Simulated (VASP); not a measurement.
# ScMnC4N4: single point with PBE

The system is ScMnC4N4.

```
Sc Mn C N
1.0
     6.02985    0.00000    0.00000
     0.00000    6.02985    0.00000
     0.00000    0.00000    6.02985
Sc Mn C N
1 1 4 4
Cartesian
  0.0000 0.0000 0.0000
  3.0149 3.0149 3.0149
  1.1674 1.1674 1.1674
  1.1674 4.8624 4.8624
  4.8624 1.1674 4.8624
  4.8624 4.8624 1.1674
  1.8429 1.8429 1.8429
  1.8429 4.1869 4.1869
  4.1869 1.8429 4.1869
  4.1869 4.1869 1.8429
```

```yaml
Program: VASP 6.6.1
Task: single point
Functional: PBE
Potentials_or_basis: VASP PAW PBE potentials, release 64 (Sc_sv, Mn_pv, C, N)
Cutoff: 520 eV
k_mesh: 4 × 4 × 4
Occupations: gaussian, width 0.1 eV
Spin: collinear spin, ferromagnetic start
Starting_moments: "[0.0, 4.0, 0.0, 0.0, 0.0, 0.0, 0.0, 0.0, 0.0, 0.0] μB"
Dipole_correction: no
Further_INCAR_settings: ALGO = Normal; EDIFF = 1e-06; NBANDS = 45
```

The pressure is 6.8 GPa. The largest force is 2.175 eV/Å, the band gap on the k mesh is zero (filled and empty bands overlap) and the net moment is 4.00 μB per cell. The site moments are Sc -0.22; Mn +3.93; C +0.04; N -0.04 μB. The valence electrons inside the program's atomic spheres are Sc 10.00; Mn 11.46; C 2.65; N 3.88.

Forces on the atoms (eV/Å):
```
Sc   0.000  0.000  0.000
Mn   0.000  0.000  0.000
C    1.256  1.256  1.256
C    1.256 -1.256 -1.256
C   -1.256  1.256 -1.256
C   -1.256 -1.256  1.256
N    0.786  0.786  0.786
N    0.786 -0.786 -0.786
N   -0.786  0.786 -0.786
N   -0.786 -0.786  0.786
```

Levels at points of the mesh, in eV from the Fermi level:
Spin up:
```csv
k point,band 28,band 29,band 30,band 31,band 32,band 33,band 34,band 35,band 36,band 37
"(0.00, 0.00, 0.00)",-2.65,-2.65,-1.83,-1.83,-1.83,0.81,0.81,1.02,1.02,1.02
"(0.50, 0.00, 0.00)",-2.60,-2.47,-1.86,-1.80,-1.80,0.71,0.73,1.24,1.34,1.34
"(0.50, 0.50, 0.00)",-2.56,-2.46,-1.88,-1.75,-1.75,0.71,0.75,1.35,1.35,1.48
"(0.50, 0.50, 0.50)",-2.60,-2.60,-1.77,-1.77,-1.77,0.83,0.83,1.29,1.29,1.29
```
Spin down:
| k point | band 26 | band 27 | band 28 | band 29 | band 30 | band 31 | band 32 | band 33 |
| --- | --- | --- | --- | --- | --- | --- | --- | --- |
| (0.00, 0.00, 0.00) | -4.95 | -4.95 | -0.27 | -0.27 | 0.37 | 0.37 | 0.37 | 1.66 |
| (0.50, 0.00, 0.00) | -4.93 | -4.93 | 0.05 | 0.07 | 0.52 | 0.68 | 0.73 | 0.73 |
| (0.50, 0.50, 0.00) | -5.00 | -5.00 | 0.02 | 0.18 | 0.53 | 0.65 | 1.05 | 1.05 |
| (0.50, 0.50, 0.50) | -4.84 | -4.84 | -0.24 | -0.24 | 0.77 | 0.77 | 0.77 | 1.66 |

It took 6.5 min on 1 thread of Intel Xeon 8481C, on a shared host, peak memory 0.51 GiB.

Caveat: the cell stands under pressure; a cell with one magnetic atom can't hold antiferromagnetic order, which such compounds often take; forces of over 1 eV/Å act on the atoms, so gaps and moduli don't describe the material at rest. With open d or f shells a metallic result of PBE can be an artefact of self-interaction; +U or a hybrid may open a gap.
